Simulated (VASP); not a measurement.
Write the native input for VASP 6.6.1 that does the following.

| Item | Value |
| --- | --- |
| Task | single point |
| Functional | r2SCAN0 |
| Potentials or basis | VASP PAW PBE potentials, release 64 (Zn, F, I) |
| Cutoff | 520 eV |
| k mesh | 6 × 6 × 1 |
| Occupations | gaussian, width 0.01 eV |
| Spin | no spin polarisation |
| Dipole correction | yes |
| Grid for exact exchange (PRECFOCK) | Normal |
| Further INCAR settings | ALGO = Normal; EDIFF = 1e-06; NBANDS = 20 |
| Share of exact exchange | 0.25 |

ZnIF, a slab with vacuum:

```
Zn F I
1.0
     3.61721    0.00000    0.00000
    -1.80860    3.13259    0.00000
     0.00000    0.00000   29.23908
Zn F I
1 1 1
Cartesian
  0.0000 2.0884 9.2894
  1.8086 1.0442 10.2795
  1.8086 1.0442 7.4311
```

The input as run:

POSCAR

```
ZnIF
1.0
    3.6172055537      0.0000000000      0.0000000000
   -1.8086027768      3.1325919002      0.0000000000
    0.0000000000      0.0000000000     29.2390839184
Zn F I
1 1 1
Direct
    0.3333333333      0.6666666667      0.3177056327
    0.6666666667      0.3333333333      0.3515667074
    0.6666666667      0.3333333333      0.2541492033
```

INCAR.step1

```
ALGO = Normal
DIPOL = 0.5 0.5 0.308
EDIFF = 1E-5
ENCUT = 520
GGA = PE
IDIPOL = 3
ISIF = 2
ISMEAR = 0
LASPH = T
LCHARG = F
LDIPOL = T
LREAL = F
LWAVE = T
NBANDS = 20
NELM = 80
PREC = Accurate
SIGMA = 0.01
```

INCAR.step2

```
AEXX = 0.25
ALGO = Normal
DIPOL = 0.5 0.5 0.308
EDIFF = 1E-6
ENCUT = 520
IDIPOL = 3
ISIF = 2
ISMEAR = 0
ISTART = 1
LASPH = T
LCHARG = F
LDIPOL = T
LHFCALC = T
LMIXTAU = T
LREAL = F
LWAVE = F
METAGGA = R2SCAN
NBANDS = 20
NELM = 80
PREC = Accurate
PRECFOCK = Normal
SIGMA = 0.01
```

KPOINTS

```
k-points
0
Gamma
  6 6 1
```

Potentials or basis: VASP PAW PBE potentials, release 64 (Zn, F, I).

The run is started by

```bash
$ cat potpaw_PBE.64/Zn/POTCAR potpaw_PBE.64/F/POTCAR potpaw_PBE.64/I/POTCAR > POTCAR
$ cp INCAR.step1 INCAR
$ mpirun -np 1 vasp_std > vasp.out
$ cp INCAR.step2 INCAR
$ mpirun -np 1 vasp_std > vasp.out
```

It gave:

- Largest force: 0.100 eV/Å
- Band gap on the k mesh: 2.09 eV

Caveat: the PAW data sets were made with another functional, which shifts forces and pressure a little; spin-orbit coupling is left out, which moves the levels of the heavy elements.

Wall time 76 min on 1 thread of Intel Xeon 8259CL, on a shared host, peak memory 0.59 GiB.
